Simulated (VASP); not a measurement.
## H2C7: single point with PBE

The system is H2C7, a slab with vacuum.

```
C H
1.0
     5.05083    0.00000    0.00000
     0.00000    5.05083    0.00000
     0.00000    0.00000   18.85962
C H
28 8
Cartesian
  2.5254 2.5254 4.6524
  2.5254 0.0000 4.6524
  0.0000 2.5254 4.6524
  0.0000 0.0000 4.6524
  3.7881 2.5254 5.5453
  3.7881 0.0000 5.5453
  1.2627 2.5254 5.5453
  1.2627 0.0000 5.5453
  3.7881 3.7881 6.4381
  3.7881 1.2627 6.4381
  1.2627 3.7881 6.4381
  1.2627 1.2627 6.4381
  -0.0017 3.7881 7.4095
  0.0048 1.2627 7.4194
  2.5239 3.7881 7.2652
  2.5264 1.2627 7.2844
  0.0016 -0.0151 8.3713
  0.0016 2.5405 8.3713
  2.5203 -0.0317 8.1223
  2.5203 2.5571 8.1223
  1.3545 -0.0295 9.1969
  1.3545 2.5549 9.1969
  3.6993 -0.0095 9.1813
  3.6993 2.5349 9.1813
  1.8465 1.2627 9.6975
  1.8229 3.7881 10.1215
  3.2184 1.2627 9.8360
  3.2070 3.7881 9.8734
  2.5254 3.2441 3.8985
  2.5254 1.8067 3.8985
  2.5254 0.7187 3.8985
  2.5254 -0.7187 3.8985
  0.0000 1.8071 3.8973
  0.0000 3.2437 3.8973
  0.0000 -0.7183 3.8973
  0.0000 0.7183 3.8973
```

```json
{
 "Program": "VASP 6.6.1",
 "Task": "single point",
 "Functional": "PBE",
 "Potentials or basis": "VASP PAW PBE potentials, release 64 (C, H)",
 "Cutoff": "520 eV",
 "k mesh": "5 × 5 × 1",
 "Occupations": "gaussian, width 0.05 eV",
 "Spin": "no spin polarisation"
}
```

The largest force is 3.851 eV/Å. The band gap on the k mesh is 1.16 eV (least direct gap 1.17 eV).

Forces in eV/Å, atoms in the order of the input:
```
C   -0.002 -0.010  1.845
C   -0.002  0.010  1.845
C    0.001 -0.018  1.674
C    0.001  0.018  1.674
C    0.608  0.005 -1.569
C    0.608 -0.005 -1.569
C   -0.604  0.005 -1.578
C   -0.604 -0.005 -1.578
C    0.690  0.000 -0.095
C    0.582  0.000  0.367
C   -0.763  0.000 -0.099
C   -0.522  0.000  0.313
C    0.004  0.000 -0.004
C    0.008  0.000  0.004
C   -0.008  0.000 -0.011
C   -0.002  0.000  0.016
C   -0.003  0.008  0.000
C   -0.003 -0.008  0.000
C    0.003  0.010 -0.013
C    0.003 -0.010 -0.013
C   -0.029 -0.028  0.004
C   -0.029  0.028  0.004
C    0.029 -0.003 -0.003
C    0.029  0.003 -0.003
C   -0.045  0.000  2.664
C   -0.050  0.000 -3.851
C    0.042  0.000  0.041
C    0.058  0.000  0.027
H    0.001  0.026 -0.011
H   -0.001 -0.026 -0.013
H   -0.001  0.026 -0.013
H    0.001 -0.026 -0.011
H   -0.001 -0.024 -0.013
H    0.001  0.027 -0.009
H    0.001 -0.027 -0.009
H   -0.001  0.024 -0.013
```

Levels at points of the mesh, in eV from the valence-band top:
```tsv
k point	band 56	band 57	band 58	band 59	band 60	band 61	band 62	band 63	band 64	band 65
(0.00, 0.00, 0.00)	-1.72	-1.49	-0.59	-0.25	0.00	1.17	1.40	2.56	3.23	4.22
```

Wall time 19 min on 1 thread of Intel Xeon 8481C, with other jobs on the host, peak memory 0.63 GiB.
